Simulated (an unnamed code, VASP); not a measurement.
# HgTe in VASP and in the unnamed code

POSCAR

```
HgTe
1.0
    0.0000000000      3.2145000000      3.2145000000
    3.2145000000      0.0000000000      3.2145000000
    3.2145000000      3.2145000000      0.0000000000
Hg Te
1 1
Direct
    0.0000000000      0.0000000000      0.0000000000
    0.7500000000      0.7500000000      0.7500000000
```

INCAR.step1

```
SYSTEM = HgTe
ALGO = Normal ; EDIFF = 1E-5
ENCUT = 520 ; GGA = PE
ISIF = 2 ; ISMEAR = -1
LASPH = .True. ; LCHARG = .False.
LREAL = .False. ; LWAVE = .True.
NBANDS = 16 ; NELM = 100
PREC = Accurate ; SIGMA = 0.05
```

Contents of INCAR.step2:

```
SYSTEM = HgTe
AEXX = 0.25 ; ALGO = Normal
EDIFF = 1E-6 ; ENCUT = 520
GGA = PS ; HFSCREEN = 0.207
ISIF = 2 ; ISMEAR = -1
ISTART = 1 ; LASPH = .True.
LCHARG = .False. ; LHFCALC = .True.
LREAL = .False. ; LWAVE = .False.
NBANDS = 16 ; NELM = 100
PREC = Accurate ; PRECFOCK = Normal
SIGMA = 0.05
```

File KPOINTS:

```
k-points
0
Gamma
  4 4 4
  0 0 0
```

The input input.yaml:

```yaml
crystal:
  lattice:
    - [0.0, 3.2145, 3.2145]
    - [3.2145, 0.0, 3.2145]
    - [3.2145, 3.2145, 0.0]
  atoms:
    - { symbol: Hg, position: [0.0, 0.0, 0.0] }
    - { symbol: Te, position: [0.75, 0.75, 0.75] }
hamiltonian:
  xc:
    exchange: hjs_pbesol
    correlation: pbesol
    exx: { coeff: 0.25, omega: 0.207 }
  pseudopotentials: { kind: paw }
kpoints:
  mp_grid: { grid: [4, 4, 4] }
  band_path:
    path:
      - [[0.0, 0.0, 0.0], [0.5, 0.0, 0.5], [0.5, 0.25, 0.75], [0.375, 0.375, 0.75], [0.0, 0.0, 0.0], [0.5, 0.5, 0.5], [0.625, 0.25, 0.625], [0.5, 0.25, 0.75], [0.5, 0.5, 0.5], [0.375, 0.375, 0.75]]
      - [[0.625, 0.25, 0.625], [0.5, 0.0, 0.5]]
    npoints: 4
scf:
  occupations: { method: fermi_dirac, width: 0.05 }
  n_extra_bands: 6
output:
  forces: true
  stress: true
  eigenvalues: true
  fatbands: false
```

Alike in both runs: functional PBEsol-based screened hybrid with a share of 0.25 of exact exchange and HFSCREEN = 0.207; k mesh 4 × 4 × 4; occupations fermi-dirac, width 0.05 eV; no spin polarisation.

|  | VASP | unnamed code |
| --- | --- | --- |
| version | VASP 6.6.1 | unnamed code |
| potentials or method | VASP PAW PBE potentials, release 64 (Hg, Te) | unnamed-code PAW |
| plane-wave cutoff (eV) | 520 | 420 |
| valence electrons in the cell | 18 | 36 |
| task | single point | band structure |

|  | VASP | unnamed code | unnamed code less VASP |
| --- | --- | --- | --- |
| gap on the k mesh at the Fermi level (eV) | none | none | - |
| pressure (GPa) | 1.5 | 1.5 | 0.00 |

VASP's potentials were made for PBE, not for PBEsol-based screened hybrid. A gap of «none» marks a metal or a gap that the smearing closes. The functional is the same, so the differences come from potentials, cutoffs and numerics. VASP's potentials hold 18 valence electrons a cell and the unnamed code's 36, so a difference there can come from the potentials and not from the codes.

The k mesh is coarse, so the values compare programs but aren't converged. Neither program's run includes spin-orbit coupling.

How long it took:

|  | VASP | unnamed code |
| --- | --- | --- |
| wall time | not given | 277 s |
| run on | 1 core | 2 threads |
| processor | virtual AMD Turin | Intel Xeon at 2.5 GHz (Skylake/Cascade Lake) |
| launch command | `mpirun -np 1 vasp_std > vasp.out` | `dft run input.yaml --threads 2 --pin off --max-ram 5632MiB --backend cpu --events-out ev --progress --plain --runs-dir out` |

Each time is that of a single run on a shared host, so it is rough. A time includes anything else that the run computed. The unnamed code was a development build.
